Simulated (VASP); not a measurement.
A run of VASP 6.6.1 is set up as follows.

Contents of INCAR:

```
SYSTEM = Ta3H
ALGO = Normal
DIPOL = 0.5 0.5 0.312
EDIFF = 1E-6
ENCUT = 520
GGA = CA
IDIPOL = 3
ISIF = 2
ISMEAR = 0
LASPH = .TRUE.
LCHARG = .TRUE.
LDIPOL = .TRUE.
LELF = .TRUE.
LREAL = .FALSE.
LVACPOTAV = .TRUE.
LVHAR = .TRUE.
LWAVE = .FALSE.
NBANDS = 44
NELM = 100
PREC = Accurate
SIGMA = 0.1
```

Contents of KPOINTS:

```
k-points
0
G
  6 6 1
  0 0 0
```

The input POSCAR:

```
Ta3H
1.0
    4.6002247492      0.0000000000      0.0000000000
   -2.3001123746      3.9839114959      0.0000000000
    0.0000000000      0.0000000000     22.4017722044
Ta H
6 2
Direct
    0.6666666667      0.3333333333      0.1785573018
    0.3333333333      0.6666666667      0.2204743848
    0.0000000000      0.0000000000      0.2623914678
    0.6666666667      0.3333333333      0.3016814391
    0.3333333333      0.6666666667      0.3385386112
    0.0000000000      0.0000000000      0.3750494438
    0.2626846112      0.6666666667      0.4094217243
    0.4039820555      0.6666666667      0.4094217243
```

Potentials or basis: VASP PAW LDA potentials, release 64 (Ta_pv, H).

Launch:

```console
$ cat potpaw_LDA.64/Ta_pv/POTCAR potpaw_LDA.64/H/POTCAR > POTCAR
$ mpirun -np 1 vasp_std > vasp.out
```

Q: What does it give for the largest force?

A: 9.891 eV/Å.

Q: Estimate the band gap on the k mesh.

A: Zero (bands 34 and 35 overlap by 0.12 eV).

Forces in eV/Å, atoms in the order of the input:
```
Ta   0.000  0.030  1.805
Ta   0.000 -0.009 -1.231
Ta   0.000  0.011 -1.685
Ta   0.000 -0.115  0.079
Ta   0.000  0.117 -5.777
Ta   0.000 -0.193  0.071
H   -9.299  0.079  3.369
H    9.299  0.079  3.369
```

Caveat: spin-orbit coupling is left out, which moves the levels of the heavy elements.

Time and hardware: the LDA single point behind this (8 atoms in its input) took 6.9 min of wall time on one MPI rank of Intel Xeon 6975P-C (Granite Rapids). The host was shared with other jobs.
